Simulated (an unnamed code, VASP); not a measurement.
## Ti3O in VASP and in the unnamed code

```
Ti O
1.0
     5.15000    0.00000    0.00000
    -2.57500    4.46003    0.00000
     0.00000    0.00000    9.56000
Ti O
12 4
Direct
  0.33394 0.00766 0.11866
  0.99234 0.32629 0.11866
  0.67371 0.66606 0.11866
  0.99234 0.66606 0.38134
  0.67371 0.00766 0.38134
  0.33394 0.32629 0.38134
  0.66606 0.99234 0.88134
  0.00766 0.67371 0.88134
  0.32629 0.33394 0.88134
  0.00766 0.33394 0.61866
  0.32629 0.99234 0.61866
  0.66606 0.67371 0.61866
  0.66667 0.33333 0.25000
  0.33333 0.66667 0.75000
  0.00000 0.00000 0.25000
  0.00000 0.00000 0.75000
```

Alike in both runs: functional PBEsol; k mesh 12 × 12 × 4; occupations gaussian, width 0.1 eV; no spin polarisation.

The unnamed code relaxed the structure, and its values are those at the end. VASP's run is a single point on that final structure, the one shown.

|  | VASP | unnamed code |
| --- | --- | --- |
| version | VASP 6.6.1 | unnamed code |
| potentials or method | VASP PAW PBE potentials, release 64 (Ti_sv, O) | scalar-relativistic, plane waves, PAW |
| plane-wave cutoff (eV) | 520 | 420 |
| valence electrons in the cell | 168 | 168 |

|  | VASP | unnamed code | unnamed code less VASP |
| --- | --- | --- | --- |
| gap on the k mesh at the Fermi level (eV) | none | none | - |
| pressure (GPa) | -5.9 | -6.1 | -0.26 |
| rms of the force components (eV/Å) | 0.013 | 0.005 | -0.0079 |

VASP's potentials were made for PBE, not for PBEsol. A gap of «none» marks a metal or a gap that the smearing closes. The unnamed code's warnings: stress scf threshold loose.

How long it took:

|  | VASP | unnamed code |
| --- | --- | --- |
| wall time | not given | 116 s |
| run on | 1 core | 4 threads |
| processor | Intel Xeon 6975P-C (Granite Rapids) | virtual AMD Turin (Zen 5) |
| launch command | `mpirun -np 1 vasp_std > vasp.out` | `dft run input.yaml --threads 4 --pin off --max-ram 10240MiB --backend cpu --events-out ev --progress --plain --runs-dir out` |

Each time is that of a single run on a host shared with other jobs, which can slow it. The unnamed code's time covers its whole relaxation, of 5 steps. The unnamed code was a development build. These times show the scale of the cost.
